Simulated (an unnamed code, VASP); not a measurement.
**Two plane-wave programs on Hf2HS4**

```
Hf S H
1.0
     7.23688    0.00000    0.00000
    -3.61844    6.26732    0.00000
     0.00000    0.00000   20.91109
Hf S H
4 8 2
Direct
  0.00000 0.00000 0.26089
  0.00000 0.50000 0.26089
  0.50000 0.00000 0.26089
  0.50000 0.50000 0.26089
  0.16667 0.33333 0.33050
  0.16667 0.83333 0.33050
  0.66667 0.33333 0.33050
  0.66667 0.83333 0.33050
  0.33333 0.16667 0.19129
  0.33333 0.66667 0.19129
  0.83333 0.16667 0.19129
  0.83333 0.66667 0.19129
  0.36485 0.83333 0.39793
  0.46848 0.83333 0.39793
```

Alike in both runs: task single point; functional PBE; dispersion D3(BJ); k mesh 6 × 6 × 1; occupations gaussian, width 0.05 eV; no spin polarisation.

|  | VASP | unnamed code |
| --- | --- | --- |
| version | VASP 6.6.1 | unnamed code |
| potentials or method | VASP PAW PBE potentials, release 64 (Hf_pv, S, H), cutoff 400 eV | scalar-relativistic, plane waves, PAW |
| valence electrons in the cell | 90 | 154 |

```csv
,VASP,unnamed code,unnamed code less VASP
gap on the k mesh at the Fermi level (eV),1.18,1.17,-0.017
least direct gap on the mesh (eV),1.18,1.17,-0.017
rms of the force components (eV/Å),0.322,0.313,-0.0089
```

Atom by atom the forces differ by 0.029 eV/Å (rms over components). VASP's potentials hold 90 valence electrons a cell and the unnamed code's 154, so a difference there can come from the potentials and not from the codes.

Neither program's run includes spin-orbit coupling.

How long it took:

|  | VASP | unnamed code |
| --- | --- | --- |
| wall time | not given | 151 s |
| run on | 1 core | 2 threads |
| processor | Intel Xeon Platinum 8375C (Ice Lake) | Arm Neoverse N1 |
| launch command | `mpirun -np 1 vasp_std > vasp.out` | `dft run input.yaml --threads 2 --pin off --max-ram 6144MiB --backend cpu --events-out ev --progress --plain --runs-dir out` |

Each run was timed once on a shared host, so it is rough. A run may also have computed things that aren't shown. The unnamed code was a development build. These times show the scale of the cost.
